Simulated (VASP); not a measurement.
The system is In3GaP2.

```
CELL_PARAMETERS angstrom
6.59108 0.00000 0.00000
-3.29554 5.70804 0.00000
0.00000 0.00000 4.06132
ATOMIC_POSITIONS crystal
In 0.50000 0.50000 0.45023
In 0.50000 0.00000 0.45023
In 0.00000 0.50000 0.45023
Ga 0.00000 0.00000 0.94175
P 0.66667 0.33333 0.95060
P 0.33333 0.66667 0.95060
```

The cell was generated, and may not be a known phase.

* Program: VASP 6.6.1
* Task: relaxation of cell and atoms
* Functional: PBE
* Potentials or basis: VASP PAW PBE potentials, release 64 (In_d, Ga_d, P)
* Cutoff: 600 eV
* k mesh: 6 × 6 × 10
* Occupations: gaussian, width 0.1 eV
* Spin: no spin polarisation

At the start: pressure 0.5 GPa; volume 25.47 Å³/atom.

Problem. Where does the relaxation end?

Solution. Over 12 steps the energy falls by 10.0 meV/atom and the volume is 26.08 Å³/atom (+2.4 %); space group P6/mmm (No. 191, to 0.1 Å) before and after.

Step by step:
```csv
step,energy change (eV),largest force (eV/Å),pressure (GPa),volume (Å³)
1,0.0000,0.0064,0.52,152.80
2,-0.0255,0.0043,0.11,154.60
3,-0.0426,0.0027,-0.37,157.06
4,-0.0442,0.0025,-0.53,157.84
5,-0.0512,0.0019,0.14,155.76
6,-0.0515,0.0017,0.22,155.39
7,-0.0511,0.0015,0.45,154.67
8,-0.0515,0.0020,0.25,155.26
9,-0.0547,0.0016,0.19,155.61
10,-0.0599,0.0017,0.02,156.60
11,-0.0600,0.0016,0.05,156.37
12,-0.0601,0.0016,0.05,156.47
```

Final structure:
```
In Ga P
1.0
     6.87426    0.00000    0.00000
    -3.43713    5.95328    0.00000
     0.00000    0.00000    3.82349
In Ga P
3 1 2
Direct
  0.50000 0.50000 0.45017
  0.50000 0.00000 0.45017
  0.00000 0.50000 0.45017
  0.00000 0.00000 0.94229
  0.66667 0.33333 0.95042
  0.33333 0.66667 0.95042
```

Caveat: spin-orbit coupling is left out, which moves the levels of the heavy elements.

The PBE cell relaxation behind this (6 atoms in its input) took 18 min of wall time on one MPI rank of Intel Xeon 6975P-C (Granite Rapids). Launch command: `mpirun -np 1 vasp_std > vasp.out`. The host was shared with other jobs.
